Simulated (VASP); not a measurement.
# AlPt (Pm-3m) in VASP: single point with LDA

Aim: the single point of AlPt with LDA.

Program: VASP 6.6.1. These are calculated values, not measurements. Logs are shortened: lines on timing, memory, paths and dates and some standing lists are left out, and cuts for length are marked.

## 1. The cell of the first run

The structure is cubic, space group Pm-3m (No. 221). Conventional cell: a = 3.092 Å, b = 3.092 Å, c = 3.092 Å, α = 90.00°, β = 90.00°, γ = 90.00°. Within 3.5 Å of Al (site symmetry m-3m) lie 8 Pt at 2.68 Å and 6 Al at 3.09 Å. Within 3.5 Å of Pt (site symmetry m-3m) lie 8 Al at 2.68 Å and 6 Pt at 3.09 Å.

## 2. Single point, LDA

INCAR reads:

```
SYSTEM = AlPt
PREC = Accurate ; ENCUT = 500
EDIFF = 1E-6 ; ISMEAR = 0
SIGMA = 0.15 ; LREAL = .FALSE.
LASPH = .TRUE. ; NELM = 120
ALGO = Normal ; ISIF = 2
LWAVE = .FALSE. ; LCHARG = .FALSE.
GGA = CA ; NBANDS = 14
GGA_COMPAT = .FALSE.
```

KPOINTS reads:

```
Automatic mesh
0
G
  18 18 18
  0 0 0
```

POSCAR reads:

```
AlPt
1.0
    3.0915460000      0.0000000000      0.0000000000
    0.0000000000      3.0915460000      0.0000000000
    0.0000000000      0.0000000000      3.0915460000
Al Pt
1 1
Direct
    0.0000000000      0.0000000000      0.0000000000
    0.5000000000      0.5000000000      0.5000000000
```

Potentials or basis: VASP PAW LDA potentials, release 64 (Al, Pt).

Started as:

```sh
> cat potpaw_LDA.64/Al/POTCAR potpaw_LDA.64/Pt/POTCAR > POTCAR
> mpirun -np 1 vasp_std > vasp.out
```

OUTCAR:

```text
SYSTEM = AlPt
   PREC = Accurate
   ENCUT = 500
   EDIFF = 1E-6
   ISMEAR = 0
   LREAL = .FALSE.
   LASPH = .TRUE.
   NELM = 120
   ISIF = 2
   GGA = CA

 ion  position               nearest neighbor table
   1  0.000  0.000  0.000-   2 2.68   2 2.68   2 2.68   2 2.68   2 2.68   2 2.68   2 2.68   2 2.68

   2  0.500  0.500  0.500-   1 2.68   1 2.68   1 2.68   1 2.68   1 2.68   1 2.68   1 2.68   1 2.68

  LATTYP: Found a simple cubic cell.
 ALAT       =     3.0915460000

  Lattice vectors:

 A1 = (   3.0915460000,   0.0000000000,   0.0000000000)
 A2 = (   0.0000000000,   3.0915460000,   0.0000000000)
 A3 = (   0.0000000000,   0.0000000000,   3.0915460000)

Analysis of symmetry for initial positions (statically):
=====================================================================
 Subroutine PRICEL returns:
 Original cell was already a primitive cell.

 Routine SETGRP: Setting up the symmetry group for a
 simple cubic supercell.

 Subroutine GETGRP returns: Found 48 space group operations
 (whereof 48 operations were pure point group operations)
 out of a pool of 48 trial point group operations.

The static configuration has the point symmetry O_h .

Analysis of symmetry for dynamics (positions and initial velocities):
=====================================================================
 Subroutine PRICEL returns:
 Original cell was already a primitive cell.

 Routine SETGRP: Setting up the symmetry group for a
 simple cubic supercell.

 Subroutine GETGRP returns: Found 48 space group operations
 (whereof 48 operations were pure point group operations)
 out of a pool of 48 trial point group operations.

The dynamic configuration has the point symmetry O_h .

 Subroutine INISYM returns: Found 48 space group operations
 (whereof 48 operations are pure point group operations),
 and found     1 'primitive' translations

----------------------------------------------------------------------------------------

                                     Primitive cell

  volume of cell :      29.5479

  direct lattice vectors                    reciprocal lattice vectors
     3.091546000  0.000000000  0.000000000     0.323462759  0.000000000  0.000000000
     0.000000000  3.091546000  0.000000000     0.000000000  0.323462759  0.000000000
     0.000000000  0.000000000  3.091546000     0.000000000  0.000000000  0.323462759

  length of vectors
     3.091546000  3.091546000  3.091546000     0.323462759  0.323462759  0.323462759

  position of ions in fractional coordinates (direct lattice)
[... 91 lines left out ...]
   NUPDOWN=      -1.0000    fix difference up-down
   EMIN   =  10.00;   EMAX   =-10.00  energy-range for DOS
   EFERMI =   0.00;   METHOD = LEGACY
   ISMEAR =     0;   SIGMA  =   0.15  broadening in eV -4-tet -1-fermi 0-gaus
   EFERMI_NEDOS =   21; number of points for ismear=-14 and -15
   IALGO  =     38    algorithm
   IMIX   =      4    mixing-type and parameters
     AMIX     =   0.40;   BMIX     =  1.00
     AMIX_MAG =   1.60;   BMIX_MAG =  1.00
  volume/ion in A,a.u.               =      14.77        99.70
  Fermi-wavevector in a.u.,A,eV,Ry     =   1.245127  2.352948 21.093665  1.550341
  Thomas-Fermi vector in A             =   2.379363
   LORBIT       =      0    0 simple, 1 ext, 2 COOP (PROOUT), +10 PAW based schemes
   GGA     = CA    functional components
   LHFCALC =     F    Hartree Fock is set to
   AEXX    =    0.0000 exact exchange contribution
   IVDW    =     0    specifies the selected vdW correction
   LEPSILON=     F    determine dielectric tensor
   LRPA    =     F    only Hartree local field effects (RPA)
 non-spin polarized calculation
 Gauss-broadening in eV      SIGMA  =   0.15
  energy-cutoff  :      500.00
  volume of cell :       29.55
 maximum number of plane-waves:       768
 NGX is ok and might be reduce to    24

 number of electron      12.9999997 magnetization

 Free energy of the ion-electron system (eV)
  ---------------------------------------------------
  ext. energy  EPLUGINS =         0.00000000
  ---------------------------------------------------
  free energy    TOTEN  =       -13.56290290 eV

  energy without entropy =      -13.55559141  energy(sigma->0) =      -13.55924715

 E-fermi :  10.5740     XC(G=0): -12.2810

 val. band max:       10.5591540832   @ k =   0.5000   0.3889   0.3889
 cond. band min:      10.5776720088   @ k =   0.2778   0.0000   0.0000
 fundamental gap:      0.0185179256
 Fermi energy:        10.5739562738

 k-point     1 :       0.0000    0.0000    0.0000
  band No.  band energies     occupation
      1      -0.9502      2.00000
      2       4.9938      2.00000
      3       4.9938      2.00000
      4       7.9373      2.00000
      5       7.9373      2.00000
      6       7.9373      2.00000
      7      14.3944      0.00000
      8      14.3944      0.00000
      9      14.3944      0.00000
     10      19.6809      0.00000
     11      19.6809      0.00000
     12      20.0107      0.00000
     13      28.3398      0.00000
     14      28.3398      0.00000
[... 377 lines left out ...]
      1       1.1423      2.00000
      2       4.8572      2.00000
      3       5.5167      2.00000
      4       6.7145      2.00000
      5       6.8457      2.00000
      6       7.9011      2.00000
      7      10.2556      1.99731
      8      15.5605      0.00000
      9      17.5738      0.00000
     10      17.8662      0.00000
     11      21.6659      0.00000
     12      21.9510      0.00000
     13      22.8275      0.00000
     14      25.7681      0.00000

 [... further k-points ...]

------------------------ aborting loop because EDIFF is reached ----------------------------------------

  FORCE on cell =-STRESS in cart. coord.  units (eV):
  Direction    XX          YY          ZZ          XY          YZ          ZX
  --------------------------------------------------------------------------------------
  -------------------------------------------------------------------------------------
  Total       -1.7116063     -1.7116063     -1.7116063     -0.0000000     -0.0000000      0.0000000
  in kB      -92.8084071    -92.8084071    -92.8084071     -0.0000000     -0.0000000      0.0000000
  external PRESSURE =     -92.8084071 kB  Pullay stress =       0.0000000 kB

 VOLUME and BASIS-vectors are now :
 -----------------------------------------------------------------------------
  energy-cutoff  :      500.00
  volume of cell :       29.55
      direct lattice vectors                 reciprocal lattice vectors
     3.091546000  0.000000000  0.000000000     0.323462759  0.000000000  0.000000000
     0.000000000  3.091546000  0.000000000     0.000000000  0.323462759  0.000000000
     0.000000000  0.000000000  3.091546000     0.000000000  0.000000000  0.323462759

 POSITION                                       TOTAL-FORCE (eV/Angst)
 -----------------------------------------------------------------------------------
      0.00000      0.00000      0.00000         0.000000      0.000000      0.000000
      1.54577      1.54577      1.54577         0.000000      0.000000      0.000000
 -----------------------------------------------------------------------------------
    total drift:                                0.000000     -0.000000     -0.000000

  FREE ENERGIE OF THE ION-ELECTRON SYSTEM (eV)
  ---------------------------------------------------
  free  energy   TOTEN  =       -13.5629028987 eV

  energy  without entropy=      -13.5555914052  energy(sigma->0) =      -13.55924715
```

stdout:

```text
POSCAR found type information on POSCAR AlPt
 POSCAR found :  2 types and       2 ions
 scaLAPACK will be used
 LDA part: xc-table for (Slater(with rela. corr.)+CA(PZ))
 , standard interpolation
 POSCAR, INCAR and KPOINTS ok, starting setup
 FFT: planning ... GRIDC
 FFT: planning ... GRID_SOFT
 FFT: planning ... GRID
 WAVECAR not read
 entering main loop
```

Wall time 32 s (1 thread of Intel Xeon 8481C, shared host); peak memory 0.2 GiB.

Results:

* Free energy: -13.5629 eV
* Pressure: -9.3 GPa
* Band gap on the k mesh: zero (an odd number of electrons rules out a gap without spin polarisation)

Levels at points of the mesh, in eV from the Fermi level:
```
           k point  band 3  band 4  band 5  band 6  band 7  band 8  band 9  band 10  band 11  band 12
(0.00, 0.00, 0.00)   -5.58   -2.64   -2.64   -2.64    3.82    3.82    3.82     9.11     9.11     9.44
(0.50, 0.00, 0.00)   -5.00   -4.06   -4.06   -2.44   -0.92    6.20    8.57     8.57    10.04    10.04
(0.50, 0.50, 0.00)   -3.70   -3.70   -3.07   -3.07   -1.41    0.96    3.31     8.30    12.15    12.15
(0.50, 0.50, 0.50)   -6.40   -1.33   -1.33    0.50    1.82    1.82    1.82     4.75     6.00     6.00
```

Caveat: the cell stands under tension; spin-orbit coupling is left out, which moves the levels of the heavy elements.
